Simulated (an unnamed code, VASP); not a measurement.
**Two plane-wave programs on AlC**

```
Al C
1.0
     3.70159    0.00000    0.00000
     0.00000    3.70159    0.00000
     0.00000    0.00000    4.30043
Al C
2 2
Direct
  0.00000 0.00000 0.56887
  0.50000 0.50000 0.74092
  0.00000 0.00000 0.10329
  0.50000 0.50000 0.23344
```

Alike in both runs: task relaxation of cell and atoms; functional PBE; k mesh 5 × 5 × 5; occupations gaussian, width 0.2 eV; no spin polarisation.

|  | VASP | unnamed code |
| --- | --- | --- |
| version | VASP 6.6.1 | unnamed code |
| potentials or method | VASP PAW PBE potentials, release 64 (Al, C), cutoff 600 eV | scalar-relativistic, plane waves, PAW |
| valence electrons in the cell | 14 | 14 |

|  | VASP | unnamed code | unnamed code less VASP |
| --- | --- | --- | --- |
| gap on the k mesh at the Fermi level, each at its own relaxed structure (eV) | none | none | - |
| relaxed volume (Å³/atom) | 9.77 | 9.74 | -0.024 |
| relaxed cell length with the largest relative difference (Å) | 4.383 | 4.362 | -0.0210 |

A gap of «none» marks a metal or a gap that the smearing closes.

Noted on VASP's run: the volume moved by over 15 %.

Time and hardware:

- unnamed code: 19 s of wall time on 1 thread of an Arm Neoverse V1, started by `dft run input.yaml --threads 1 --pin off --max-ram 2560MiB --backend cpu --events-out ev --progress --plain --runs-dir out`.

Each run was timed once on a shared host, so it is rough. The unnamed code's time covers its whole relaxation, of 11 steps. The unnamed code was a development build.
